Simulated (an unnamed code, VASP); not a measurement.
**Ge4MoW: VASP beside the unnamed code**

```xyz
6
Lattice="2.3620 -4.1431 0.0000 2.3620 4.1431 0.0000 0.0000 0.0000 4.7234" Properties=species:S:1:pos:R:3 pbc="T T T"
Ge    2.3620    1.3450    0.0000
Ge    2.3620   -2.8018    2.3617
Ge    2.3620   -1.3450    0.0000
Ge    2.3620    2.8018    2.3617
Mo    0.0000    0.0000    0.0000
W     2.3620    0.0000    2.3617
```

Alike in both runs: functional PBE; k mesh 10 × 10 × 8; occupations gaussian, width 0.1 eV; no spin polarisation.

The unnamed code relaxed the structure, and its values are those at the end. VASP's run is a single point on that final structure, the one shown.

|  | VASP | unnamed code |
| --- | --- | --- |
| version | VASP 6.6.1 | unnamed code |
| potentials or method | VASP PAW PBE potentials, release 64 (Ge_d, Mo_sv, W_sv) | scalar-relativistic, plane waves, PAW |
| plane-wave cutoff (eV) | 520 | 420 |
| valence electrons in the cell | 84 | 84 |

|  | VASP | unnamed code | unnamed code less VASP |
| --- | --- | --- | --- |
| gap on the k mesh at the Fermi level (eV) | none | none | - |
| pressure (GPa) | 0.3 | 0.0 | -0.27 |

A gap of «none» marks a metal or a gap that the smearing closes.

Spin-orbit coupling is off throughout.

Run times:

|  | VASP | unnamed code |
| --- | --- | --- |
| wall time | not given | 267 s |
| run on | 1 core | 1 thread |
| processor | Intel Xeon 8259CL | Intel Xeon at 2.7 GHz |
| launch command | `mpirun -np 1 vasp_std > vasp.out` | `dft run input.yaml --threads 1 --pin off --max-ram 2560MiB --backend cpu --events-out ev --progress --plain --runs-dir out` |

Each run was timed once on a shared host, so it is rough. The unnamed code's time covers its whole relaxation, of 4 steps. The unnamed code was a development build.
